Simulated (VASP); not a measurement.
# Si: single point with LDA

Si:

```
Si
1.0
     3.88570    0.00000    0.00000
    -1.94285    3.36511    0.00000
     0.00000    0.00000   12.76174
Si
8
Direct
  0.00000 0.00000 0.40674
  0.00000 0.00000 0.90674
  0.00000 0.00000 0.09326
  0.00000 0.00000 0.59326
  0.33333 0.66667 0.34413
  0.66667 0.33333 0.84413
  0.33333 0.66667 0.15587
  0.66667 0.33333 0.65587
```

This isn't the form of Si at room conditions, which is diamond.

* Program: VASP 6.6.1
* Task: single point
* Functional: LDA
* Potentials or basis: VASP PAW LDA potentials, release 64 (Si)
* Cutoff: 520 eV
* k mesh: 12 × 12 × 4
* Occupations: gaussian, width 0.02 eV
* Spin: no spin polarisation
* Dipole correction: no
* Further INCAR settings: ALGO = Normal; EDIFF = 1e-07; NBANDS = 26

```yaml
Pressure: -4.9 GPa
Largest_force: 0.007 eV/Å
Band_gap_on_the_k_mesh: 0.53 eV (least direct gap 1.05 eV)
```

Forces on the atoms (eV/Å):
```
Si   0.000  0.000  0.002
Si   0.000  0.000  0.002
Si   0.000  0.000 -0.002
Si   0.000  0.000 -0.002
Si   0.000  0.000  0.007
Si   0.000  0.000  0.007
Si   0.000  0.000 -0.007
Si   0.000  0.000 -0.007
```

Levels at points of the mesh, in eV from the valence-band top:
```csv
k point,band 12,band 13,band 14,band 15,band 16,band 17,band 18,band 19,band 20,band 21
"(0.00, 0.00, 0.00)",-0.73,-0.73,-0.14,0.00,0.00,1.05,1.53,1.90,2.27,2.27
"(0.50, 0.00, 0.00)",-2.22,-2.21,-2.15,-1.64,-1.26,0.53,0.67,0.95,1.38,1.52
"(0.00, 0.00, 0.50)",-1.17,-0.29,-0.29,-0.29,-0.29,1.21,1.21,2.37,2.37,2.58
"(0.50, 0.00, 0.50)",-2.67,-2.40,-2.40,-1.61,-1.61,0.71,0.71,1.82,1.82,2.09
```

Run time: 3.3 min on 1 thread of Intel(R) Xeon(R) Platinum 8488C (Sapphire Rapids) (shared host), peak memory 0.31 GiB.

Caveat: the cell stands under tension. A k mesh can miss the band edges.
